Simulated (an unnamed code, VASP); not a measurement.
# One calculation of MgO2, two programs

INCAR

```
  ALGO = Normal
  EDIFF = 1E-6
  ENCUT = 600
  GGA = PS
  GGA_COMPAT = False
  ISIF = 2
  ISMEAR = 0
  LASPH = True
  LCHARG = False
  LREAL = False
  LWAVE = False
  NBANDS = 31
  NELM = 120
  PREC = Accurate
  SIGMA = 0.05
```

KPOINTS

```
k-points
0
Gamma
  10 10 3
```

The input POSCAR:

```
MgO2
1.0
   -1.5839843869     -2.7435414365      0.0000000000
    1.5839843869     -2.7435414365      0.0000000000
    0.0000000000     -0.6096758748     10.3706364890
Mg O
3 6
Direct
    0.9074111111      0.9074111111      0.8333000000
    0.3148185185      0.3148185185      0.1666333333
    0.6111148148      0.6111148148      0.4999666667
    0.9708351069      0.9708351069      0.2624840376
    0.2671314032      0.2671314032      0.5958173709
    0.5634276995      0.5634276995      0.9291507043
    0.9550982264      0.9550982264      0.4041159624
    0.2513945227      0.2513945227      0.7374492957
    0.6588019301      0.6588019301      0.0707826291
```

Input for the unnamed code:

```yaml
crystal:
  lattice:
    - [-1.5839843869, -2.7435414365, 0.0]
    - [1.5839843869, -2.7435414365, 0.0]
    - [0.0, -0.6096758748, 10.370636489]
  atoms:
    - { symbol: Mg, position: [0.9074111111, 0.9074111111, 0.8333] }
    - { symbol: Mg, position: [0.3148185185, 0.3148185185, 0.1666333333] }
    - { symbol: Mg, position: [0.6111148148, 0.6111148148, 0.4999666667] }
    - { symbol: O, position: [0.9708351069, 0.9708351069, 0.2624840376] }
    - { symbol: O, position: [0.2671314032, 0.2671314032, 0.5958173709] }
    - { symbol: O, position: [0.5634276995, 0.5634276995, 0.9291507043] }
    - { symbol: O, position: [0.9550982264, 0.9550982264, 0.4041159624] }
    - { symbol: O, position: [0.2513945227, 0.2513945227, 0.7374492957] }
    - { symbol: O, position: [0.6588019301, 0.6588019301, 0.0707826291] }
basis:
  ecutwfc: 520.0
kpoints:
  mp_grid: { grid: [10, 10, 3] }
hamiltonian:
  xc: pbesol
  pseudopotentials: { kind: paw, paw: { folder: soft_1 } }
scf:
  occupations: { method: gaussian, width: 0.05 }
output:
  forces: true
  stress: true
  eigenvalues: true
```

Alike in both runs: task single point; functional PBEsol; k mesh 10 × 10 × 3; occupations gaussian, width 0.05 eV; no spin polarisation.

|  | VASP | unnamed code |
| --- | --- | --- |
| version | VASP 6.6.1 | unnamed code |
| potentials or method | VASP PAW PBE potentials, release 64 (Mg, O) | scalar-relativistic, plane waves, PAW |
| plane-wave cutoff (eV) | 600 | 520 |
| valence electrons in the cell | 42 | 66 |

|  | VASP | unnamed code | unnamed code less VASP |
| --- | --- | --- | --- |
| gap on the k mesh at the Fermi level (eV) | 1.98 | 2.00 | +0.019 |
| least direct gap on the mesh (eV) | 2.00 | 2.01 | +0.019 |
| pressure (GPa) | -2.3 | -1.9 | +0.39 |
| traceless stress, the component that is largest in VASP (GPa) | 4.47 | 4.53 | +0.056 |
| rms of the force components (eV/Å) | 0.505 | 0.523 | +0.0184 |

VASP's potentials were made for PBE, not for PBEsol, and the unnamed code warns of the same on its side. Atom by atom the forces differ by 0.091 eV/Å (rms over components). VASP's potentials hold 42 valence electrons a cell and the unnamed code's 66, so a difference there can come from the potentials and not from the codes.

Run times:

|  | unnamed code | VASP |
| --- | --- | --- |
| wall time | 24 s | not given |
| run on | 2 threads | 1 core |
| processor | Arm Neoverse N1 | virtual AMD Turin |
| launch command | `dft run input.yaml --threads 2 --pin off --max-ram 4096MiB --backend cpu --events-out ev --progress --plain --runs-dir out` | `mpirun -np 1 vasp_std > vasp.out` |

Each run was timed once on a host shared with other jobs, which can slow it. A time includes anything else that the run computed. The unnamed code was a development build.
